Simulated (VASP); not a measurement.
Wanted: the native input for a VASP 6.6.1 run.

```yaml
Task: single point
Functional: PBE
Potentials_or_basis: VASP PAW PBE potentials, release 64 (Ru_pv, Se)
Cutoff: 500 eV
k_mesh: 12 × 12 × 12
Occupations: gaussian, width 0.05 eV
Spin: no spin polarisation
Dipole_correction: no
Further_INCAR_settings: ALGO = Normal; EDIFF = 1e-06; NBANDS = 17
```

The structure of RuSe lies in POSCAR:

```
RuSe
1.0
    0.0000000000      2.5356672321      2.5356672321
    2.5356672321      0.0000000000      2.5356672321
    2.5356672321      2.5356672321      0.0000000000
Ru Se
1 1
Direct
    0.5000000000      0.5000000000      0.5000000000
    0.0000000000      0.0000000000      0.0000000000
```

The input as run:

INCAR

```
PREC = Accurate
ENCUT = 500
EDIFF = 1E-6
ISMEAR = 0
SIGMA = 0.05
LREAL = F
LASPH = T
NELM = 120
ALGO = Normal
ISIF = 2
LWAVE = F
LCHARG = T
GGA = PE
LELF = T
LVHAR = T
NBANDS = 17
GGA_COMPAT = F
```

KPOINTS

```
regular mesh
0
Gamma
  12 12 12
```

Potentials or basis: VASP PAW PBE potentials, release 64 (Ru_pv, Se).

Command:

```bash
$ cat potpaw_PBE.64/Ru_pv/POTCAR potpaw_PBE.64/Se/POTCAR > POTCAR
$ mpirun -np 1 vasp_std > vasp.out
```

It gave:

| Quantity | Value |
| --- | --- |
| Pressure | 6.8 GPa |
| Band gap on the k mesh | zero (bands 10 and 11 overlap by 1.54 eV) |

Caveat: the cell stands under pressure.

Wall time 45 s on 1 thread of Intel Xeon 8481C (shared host), peak memory 0.18 GiB.
